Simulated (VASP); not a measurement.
# Y (Fd-3m) in VASP: further runs

Runs on Y. Level: PBE. Tasks: electric field gradients.

Everything below comes from runs of VASP 6.6.1. Logs are shortened: lines on timing, memory, paths and dates and some standing lists are left out, and cuts for length are marked.

### 1 The cell of the first run

It takes space group Fd-3m (No. 227, cubic). Conventional cell: a = 6.895 Å, b = 6.895 Å, c = 6.895 Å, α = 90.00°, β = 90.00°, γ = 90.00°. Y (site symmetry -43m) has 4 Y at 2.99 Å within 3.9 Å.

### 2 Electric field gradients, PBE (volume scaled by 0.9405)

Contents of INCAR:

```
PREC     = Accurate       # precision mode
ENCUT    = 520            # plane-wave cutoff, eV
EDIFF    = 1E-8           # SCF threshold, eV
ISMEAR   = -1             # smearing method
SIGMA    = 0.05           # smearing width, eV
LREAL    = False          # projectors in reciprocal space
LASPH    = True           # aspherical terms in the spheres
NELM     = 100            # most SCF steps
ALGO     = Normal         # electronic algorithm
ISIF     = 2              # what is computed and relaxed
LWAVE    = False          # write WAVECAR
LCHARG   = False          # write CHGCAR
GGA      = PE             # functional
LEFG     = True         
NBANDS   = 18             # bands
```

Contents of KPOINTS:

```
regular mesh
0
Gamma
  9 9 9
```

Contents of POSCAR:

```
Y
1.0
    0.0000000000      3.4477440488      3.4477440488
    3.4477440488      0.0000000000      3.4477440488
    3.4477440488      3.4477440488      0.0000000000
Y
2
Direct
    0.0000000000      0.0000000000      0.0000000000
    0.2500000000      0.2500000000      0.2500000000
```

Potentials or basis: VASP PAW PBE potentials, release 64 (Y_sv).

Started as:

```
cat potpaw_PBE.64/Y_sv/POTCAR > POTCAR
mpirun -np 1 vasp_std > vasp.out
```

OUTCAR:

```text
PREC = Accurate
   ENCUT = 520
   EDIFF = 1E-8
   ISMEAR = -1
   LREAL = False
   LASPH = True
   NELM = 100
   ISIF = 2
   GGA = PE

 ion  position               nearest neighbor table
   1  0.000  0.000  0.000-   2 2.99   2 2.99   2 2.99   2 2.99
   2  0.250  0.250  0.250-   1 2.99   1 2.99   1 2.99   1 2.99

  LATTYP: Found a face centered cubic cell.
 ALAT       =     6.8954880976

  Lattice vectors:

 A1 = (   0.0000000000,   3.4477440488,   3.4477440488)
 A2 = (   3.4477440488,   0.0000000000,   3.4477440488)
 A3 = (   3.4477440488,   3.4477440488,   0.0000000000)

Analysis of symmetry for initial positions (statically):
=====================================================================
 Subroutine PRICEL returns:
 Original cell was already a primitive cell.

 Routine SETGRP: Setting up the symmetry group for a
 face centered cubic supercell.

 Subroutine GETGRP returns: Found 48 space group operations
 (whereof 24 operations were pure point group operations)
 out of a pool of 48 trial point group operations.

The static configuration has the point symmetry T_d .
 The point group associated with its full space group is O_h .

Analysis of symmetry for dynamics (positions and initial velocities):
=====================================================================
 Subroutine PRICEL returns:
 Original cell was already a primitive cell.

 Routine SETGRP: Setting up the symmetry group for a
 face centered cubic supercell.

 Subroutine GETGRP returns: Found 48 space group operations
 (whereof 24 operations were pure point group operations)
 out of a pool of 48 trial point group operations.

The dynamic configuration has the point symmetry T_d .
 The point group associated with its full space group is O_h .

 Subroutine INISYM returns: Found 48 space group operations
 (whereof 24 operations are pure point group operations),
 and found     1 'primitive' translations

----------------------------------------------------------------------------------------

                                     Primitive cell

  volume of cell :      81.9662

  direct lattice vectors                    reciprocal lattice vectors
     0.000000000  3.447744049  3.447744049    -0.145022366  0.145022366  0.145022366
     3.447744049  0.000000000  3.447744049     0.145022366 -0.145022366  0.145022366
     3.447744049  3.447744049  0.000000000     0.145022366  0.145022366 -0.145022366

  length of vectors
     4.875846393  4.875846393  4.875846393     0.251186106  0.251186106  0.251186106

  position of ions in fractional coordinates (direct lattice)
     0.000000000  0.000000000  0.000000000
     0.250000000  0.250000000  0.250000000

  ion indices of the primitive-cell ions
   primitive index   ion index
                 1           1
                 2           2

----------------------------------------------------------------------------------------

 KPOINTS: regular mesh

Automatic generation of k-mesh.
 Grid dimensions read from file:
 generate k-points for:    9    9    9

 Generating k-lattice:

  Cartesian coordinates                     Fractional coordinates (reciprocal lattice)
    -0.016113596  0.016113596  0.016113596     0.111111111  0.000000000  0.000000000
     0.016113596 -0.016113596  0.016113596     0.000000000  0.111111111  0.000000000
     0.016113596  0.016113596 -0.016113596     0.000000000  0.000000000  0.111111111

  Length of vectors
     0.027909567  0.027909567  0.027909567

  Shift w.r.t. Gamma in fractional coordinates (k-lattice)
     0.000000000  0.000000000  0.000000000

 Subroutine IBZKPT returns following result:
 ===========================================

 Found     35 irreducible k-points:

 Following reciprocal coordinates:
            Coordinates               Weight
  0.000000  0.000000  0.000000      1.000000
  0.111111  0.000000  0.000000      8.000000
  0.222222  0.000000  0.000000      8.000000
  0.333333  0.000000  0.000000      8.000000
  0.444444  0.000000  0.000000      8.000000
  0.111111  0.111111  0.000000      6.000000
[... 16 lines left out ...]
 -0.333333  0.333333  0.000000     12.000000
  0.444444  0.444444  0.000000      6.000000
 [... further k-points ...]
   k-points           NKPTS =     35   k-points in BZ     NKDIM =     35   number of bands    NBANDS=     18
   number of dos      NEDOS =    301   number of ions     NIONS =      2
   total plane-waves  NPLWV =  46656
   dimension x,y,z NGX =    36 NGY =   36 NGZ =   36
   dimension x,y,z NGXF=    72 NGYF=   72 NGZF=   72
   ions per type =               2
   NGX,Y,Z   is equivalent  to a cutoff of  12.27, 12.27, 12.27 a.u.
   NGXF,Y,Z  is equivalent  to a cutoff of  24.55, 24.55, 24.55 a.u.
 SYSTEM =  unknown system
   PREC   = accura    normal or accurate (medium, high low for compatibility)
   ISTART =      0    job   : 0-new  1-cont  2-samecut
   ICHARG =      2    charge: 1-file 2-atom 10-const
   ISPIN  =      1    spin polarized calculation?
   LNONCOLLINEAR =      F non collinear calculations
   LSORBIT =      F    spin-orbit coupling
   LASPH  =      T    aspherical Exc in radial PAW
   ENCUT  =  520.0 eV  38.22 Ry    6.18 a.u.   9.07  9.07  9.07*2*pi/ulx,y,z
   NELM   =    100;   NELMIN=  2; NELMDL= -5     # of ELM steps
   EDIFF  = 0.1E-07   stopping-criterion for ELM
   LREAL  =      F    real-space projection
   EDIFFG = 0.1E-06   stopping-criterion for IOM
   NSW    =      0    number of steps for IOM
   IBRION =     -1    ionic relax: 0-MD 1-quasi-New 2-CG
   NFREE  =      0    steps in history (QN), initial steepest desc. (CG)
   ISIF   =      2    stress and relaxation
   ISYM   =      2    0-nonsym 1-usesym 2-fastsym
   POTIM  = 0.5000    time-step for ionic-motion
   TEBEG  =    0.0;   TEEND  =   0.0 temperature during run
   PSTRESS=    0.0 pullay stress
   NELECT =      22.0000    total number of electrons
   NUPDOWN=      -1.0000    fix difference up-down
   EMIN   =  10.00;   EMAX   =-10.00  energy-range for DOS
   EFERMI =   0.00;   METHOD = LEGACY
   ISMEAR =    -1;   SIGMA  =   0.05  broadening in eV -4-tet -1-fermi 0-gaus
   EFERMI_NEDOS =   21; number of points for ismear=-14 and -15
   IALGO  =     38    algorithm
   IMIX   =      4    mixing-type and parameters
     AMIX     =   0.40;   BMIX     =  1.00
     AMIX_MAG =   1.60;   BMIX_MAG =  1.00
  volume/ion in A,a.u.               =      40.98       276.57
  Fermi-wavevector in a.u.,A,eV,Ry     =   1.056017  1.995582 15.172821  1.115171
  Thomas-Fermi vector in A             =   2.191236
   LORBIT       =      0    0 simple, 1 ext, 2 COOP (PROOUT), +10 PAW based schemes
   GGA     = PE    functional components
   LHFCALC =     F    Hartree Fock is set to
   AEXX    =    0.0000 exact exchange contribution
   IVDW    =     0    specifies the selected vdW correction
   LEPSILON=     F    determine dielectric tensor
   LRPA    =     F    only Hartree local field effects (RPA)
 non-spin polarized calculation
  energy-cutoff  :      520.00
  volume of cell :       81.97
 maximum number of plane-waves:      2229
   NGX = 19   NGY = 19   NGZ = 19

 number of electron      22.0000001 magnetization

 Free energy of the ion-electron system (eV)
  ---------------------------------------------------
  ext. energy  EPLUGINS =         0.00000000
  ---------------------------------------------------
  free energy    TOTEN  =        -8.91274649 eV

  energy without entropy =       -8.88523555  energy(sigma->0) =       -8.89899102

 E-fermi :   1.5955     XC(G=0):  -8.4029

 val. band max:        1.5786010598   @ k =  -0.3333   0.3333   0.0000
 cond. band min:       1.6241501419   @ k =   0.1111   0.1111   0.0000
 fundamental gap:      0.0455490821
 Fermi energy:         1.5955181341

 k-point     1 :       0.0000    0.0000    0.0000
  band No.  band energies     occupation
      1     -41.6537      2.00000
      2     -41.3091      2.00000
      3     -21.8797      2.00000
      4     -21.8797      2.00000
      5     -21.8797      2.00000
      6     -21.1808      2.00000
[... 10 lines left out ...]
     17       3.7283      0.00000
     18       6.8950      0.00000

 k-point     2 :       0.1111    0.0000    0.0000
  band No.  band energies     occupation
      1     -41.6461      2.00000
      2     -41.3170      2.00000
      3     -21.8902      2.00000
      4     -21.8902      2.00000
      5     -21.8793      2.00000
      6     -21.1825      2.00000
[... 10 lines left out ...]
     17       3.7063      0.00000
     18       6.8517      0.00000
[... 442 lines left out ...]
 k-point    24 :       0.4444    0.4444    0.0000
  band No.  band energies     occupation
      1     -41.5129      2.00000
      2     -41.4531      2.00000
      3     -22.0386      2.00000
      4     -22.0386      2.00000
      5     -21.6012      2.00000
      6     -21.4814      2.00000
[... 10 lines left out ...]
     17       4.8481      0.00000
     18       4.8481      0.00000

 [... further k-points ...]
[... 5 lines left out ...]
  --------------------------------------------------------------------------------------
  -------------------------------------------------------------------------------------
  Total        0.4600375      0.4600375      0.4600375     -0.0000000     -0.0000000      0.0000000
  in kB        8.9922575      8.9922575      8.9922575     -0.0000000     -0.0000000      0.0000000
  external PRESSURE =       8.9922575 kB  Pullay stress =       0.0000000 kB

 VOLUME and BASIS-vectors are now :
 -----------------------------------------------------------------------------
  energy-cutoff  :      520.00
  volume of cell :       81.97
      direct lattice vectors                 reciprocal lattice vectors
     0.000000000  3.447744049  3.447744049    -0.145022366  0.145022366  0.145022366
     3.447744049  0.000000000  3.447744049     0.145022366 -0.145022366  0.145022366
     3.447744049  3.447744049  0.000000000     0.145022366  0.145022366 -0.145022366

 POSITION                                       TOTAL-FORCE (eV/Angst)
 -----------------------------------------------------------------------------------
      0.00000      0.00000      0.00000        -0.000000     -0.000000      0.000000
      1.72387      1.72387      1.72387         0.000000      0.000000     -0.000000
 -----------------------------------------------------------------------------------
    total drift:                                0.000000      0.000000      0.000000

  FREE ENERGIE OF THE ION-ELECTRON SYSTEM (eV)
  ---------------------------------------------------
  free  energy   TOTEN  =        -8.9127464897 eV

  energy  without entropy=       -8.8852355461  energy(sigma->0) =       -8.89899102

 Electric field gradients (V/A^2)
---------------------------------------------------------------------
 ion       V_xx      V_yy      V_zz      V_xy      V_xz      V_yz
---------------------------------------------------------------------
   1       0.000    -0.000     0.000     0.000     0.000     0.000
   2       0.000    -0.000     0.000     0.000     0.000     0.000
---------------------------------------------------------------------

 Electric field gradients after diagonalization (V/A^2)
 (convention: |V_zz| > |V_xx| > |V_yy|)
----------------------------------------------------------------------
 ion       V_xx      V_yy      V_zz     asymmetry (V_yy - V_xx)/ V_zz
----------------------------------------------------------------------
   1      -0.000    -0.000     0.000       0.000
   2      -0.000    -0.000     0.000       0.000
----------------------------------------------------------------------

           NMR quadrupolar parameters

 Cq : quadrupolar parameter    Cq=e*Q*V_zz/h
 eta: asymmetry parameters     (V_yy - V_xx)/ V_zz
 Q  : nuclear electric quadrupole moment in mb (millibarn)
----------------------------------------------------------------------
 ion       Cq(MHz)       eta       Q (mb)
----------------------------------------------------------------------
   1       0.000       0.000       1.000
   2       0.000       0.000       1.000
----------------------------------------------------------------------
```

Wall time 25 s (1 thread of Intel Xeon 6975P-C (Granite Rapids), shared host); peak memory 0.23 GiB.

What came out:

- Free energy: -8.9127 eV
- Pressure: 0.9 GPa
- Band gap on the k mesh: zero (band 11 reaches 1.96 eV, above the bottom of band 12 at 1.34 eV)

Caveat: without QUAD_EFG the Cq values of the log hold for a quadrupole moment of 1 mb, not for the nuclei.

### 3 Electric field gradients, PBE (volume scaled by 0.98)

Contents of INCAR:

```
SYSTEM = Y
PREC     = Accurate       ! precision mode
ENCUT    = 520            ! plane-wave cutoff, eV
EDIFF    = 1E-8           ! SCF threshold, eV
ISMEAR   = -1             ! smearing method
SIGMA    = 0.05           ! smearing width, eV
LREAL    = .FALSE.        ! projectors in reciprocal space
LASPH    = .TRUE.         ! aspherical terms in the spheres
NELM     = 60             ! most SCF steps
ALGO     = Normal         ! electronic algorithm
ISIF     = 2              ! what is computed and relaxed
LWAVE    = .FALSE.        ! write WAVECAR
LCHARG   = .FALSE.        ! write CHGCAR
GGA      = PE             ! functional
LEFG     = .TRUE.       
NBANDS   = 18             ! bands
```

Contents of KPOINTS:

```
Automatic mesh
0
G
  9 9 9
  0 0 0
```

Contents of POSCAR:

```
Y
1.0
    0.0000000000      3.4953508581      3.4953508581
    3.4953508581      0.0000000000      3.4953508581
    3.4953508581      3.4953508581      0.0000000000
Y
2
Direct
    0.0000000000      0.0000000000      0.0000000000
    0.2500000000      0.2500000000      0.2500000000
```

Potentials or basis: VASP PAW PBE potentials, release 64 (Y_sv).

Started as:

```
cat potpaw_PBE.64/Y_sv/POTCAR > POTCAR
mpirun -np 1 vasp_std > vasp.out
```

OUTCAR:

```text
SYSTEM = Y
   PREC = Accurate
   ENCUT = 520
   EDIFF = 1E-8
   ISMEAR = -1
   LREAL = .FALSE.
   LASPH = .TRUE.
   NELM = 60
   ISIF = 2
   GGA = PE

 ion  position               nearest neighbor table
   1  0.000  0.000  0.000-   2 3.03   2 3.03   2 3.03   2 3.03
   2  0.250  0.250  0.250-   1 3.03   1 3.03   1 3.03   1 3.03

  LATTYP: Found a face centered cubic cell.
 ALAT       =     6.9907017162

  Lattice vectors:

 A1 = (   0.0000000000,   3.4953508581,   3.4953508581)
[... 719 lines left out ...]
  ---------------------------------------------------
  free  energy   TOTEN  =        -8.9251117190 eV

  energy  without entropy=       -8.8958625486  energy(sigma->0) =       -8.91048713

 Electric field gradients (V/A^2)
---------------------------------------------------------------------
 ion       V_xx      V_yy      V_zz      V_xy      V_xz      V_yz
---------------------------------------------------------------------
   1       0.000     0.000    -0.000     0.000     0.000     0.000
   2       0.000     0.000    -0.000     0.000     0.000     0.000
---------------------------------------------------------------------

 Electric field gradients after diagonalization (V/A^2)
 (convention: |V_zz| > |V_xx| > |V_yy|)
----------------------------------------------------------------------
 ion       V_xx      V_yy      V_zz     asymmetry (V_yy - V_xx)/ V_zz
----------------------------------------------------------------------
   1      -0.000    -0.000     0.000       0.000
   2      -0.000    -0.000     0.000       0.000
----------------------------------------------------------------------

           NMR quadrupolar parameters

 Cq : quadrupolar parameter    Cq=e*Q*V_zz/h
 eta: asymmetry parameters     (V_yy - V_xx)/ V_zz
 Q  : nuclear electric quadrupole moment in mb (millibarn)
----------------------------------------------------------------------
 ion       Cq(MHz)       eta       Q (mb)
----------------------------------------------------------------------
   1       0.000       0.000       1.000
   2       0.000       0.000       1.000
----------------------------------------------------------------------
```

stdout:

```text
POSCAR found type information on POSCAR Y
 POSCAR found :  1 types and       2 ions
 scaLAPACK will be used
 LDA part: xc-table for (Slater+PW92), standard interpolation
 POSCAR, INCAR and KPOINTS ok, starting setup
 FFT: planning ... GRIDC
 FFT: planning ... GRID_SOFT
 FFT: planning ... GRID
 WAVECAR not read
 entering main loop
ion   1

ion   2
```

Run time: 60 s. Hardware: 1 thread of Intel Xeon Platinum 8375C at 2.90GHz (Ice Lake), shared host; peak memory 0.27 GiB.

What came out:

```
Free energy            : -8.9251 eV
Pressure               : 0.3 GPa
Band gap on the k mesh : zero (band 11 reaches 1.82 eV, above the bottom of band 12 at 1.23 eV)
```

Caveat: without QUAD_EFG the Cq values of the log hold for a quadrupole moment of 1 mb, not for the nuclei.

[end of part 1 of 3]
